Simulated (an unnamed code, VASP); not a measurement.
## MgBrF: VASP beside the unnamed code

File POSCAR:

```
MgBrF
1.0
    3.4836060216      0.0000000000      0.0000000000
   -1.7418030108      3.0168913115      0.0000000000
    0.0000000000      0.0000000000     28.9875577360
Mg F Br
1 1 1
Direct
    0.0000000000      0.0000000000      0.3196952273
    0.3333333333      0.6666666667      0.3479927657
    0.6666666667      0.3333333333      0.2637461157
```

Contents of INCAR.step1:

```
SYSTEM = MgBrF
PREC = Accurate
ENCUT = 520
ISMEAR = 0
SIGMA = 0.01
LREAL = .False.
LASPH = .True.
NELM = 60
LDIPOL = .True.
IDIPOL = 3
DIPOL = 0.5 0.5 0.310
NBANDS = 15
GGA = PE
ALGO = Normal
EDIFF = 1E-4
LWAVE = .True.
LCHARG = .False.
```

Contents of INCAR.step2:

```
SYSTEM = MgBrF
PREC = Accurate
ENCUT = 520
EDIFF = 1E-7
ISMEAR = 0
SIGMA = 0.01
LREAL = .False.
LASPH = .True.
NELM = 60
ALGO = Normal
ISIF = 2
LWAVE = .False.
LCHARG = .False.
LDIPOL = .True.
IDIPOL = 3
DIPOL = 0.5 0.5 0.310
METAGGA = R2SCAN
LMIXTAU = .True.
NBANDS = 15
ISTART = 1
```

The input KPOINTS:

```
Automatic mesh
0
Gamma
  12 12 1
  0 0 0
```

Input for the unnamed code:

```yaml
crystal:
  lattice:
    - [3.4836060216, 0.0, 0.0]
    - [-1.7418030108, 3.0168913115, 0.0]
    - [0.0, 0.0, 28.987557736]
  atoms:
    - { symbol: Mg, position: [0.0, 0.0, 0.3196952273] }
    - { symbol: F, position: [0.3333333333, 0.6666666667, 0.3479927657] }
    - { symbol: Br, position: [0.6666666667, 0.3333333333, 0.2637461157] }
  periodic: [true, true, false]
kpoints:
  mp_grid: { grid: [12, 12, 1] }
  band_path:
    path: [[0.0, 0.0, 0.0], [0.5, 0.0, 0.0], [0.3333333333, 0.3333333333, 0.0]]
    npoints: 1
hamiltonian:
  xc: r2scan
scf:
  occupations: { method: fixed }
  n_extra_bands: 4
output:
  forces: true
  stress: true
  eigenvalues: true
```

Alike in both runs: task single point; functional r2SCAN; k mesh 12 × 12 × 1; no spin polarisation.

|  | VASP | unnamed code |
| --- | --- | --- |
| version | VASP 6.6.1 | unnamed code |
| potentials or method | VASP PAW PBE potentials, release 64 (Mg, F, Br) | plane waves, PAW |
| plane-wave cutoff (eV) | 520 | 500 |
| occupations | gaussian, width 0.01 eV | fixed |
| valence electrons in the cell | 16 | 24 |

|  | VASP | unnamed code | unnamed code less VASP |
| --- | --- | --- | --- |
| gap on the k mesh at the Fermi level (eV) | 3.51 | 3.53 | +0.022 |
| rms of the force components (eV/Å) | 0.019 | 0.000 | -0.0194 |

VASP's potentials were made for PBE, not for r2SCAN. Atom by atom the forces differ by 0.019 eV/Å (rms over components). VASP's potentials hold 16 valence electrons a cell and the unnamed code's 24, so a difference there can come from the potentials and not from the codes.

Run times:

- unnamed code: 18 s of wall time on 2 threads of an Arm Neoverse V2, started by `dft run input.yaml --threads 2 --pin off --max-ram 2764MiB --backend cpu --events-out ev --progress --plain --runs-dir out`.

Each run was timed once on a host shared with other jobs, which can slow it. A run may also have computed things that aren't shown. The unnamed code was a development build. These times show the scale of the cost.
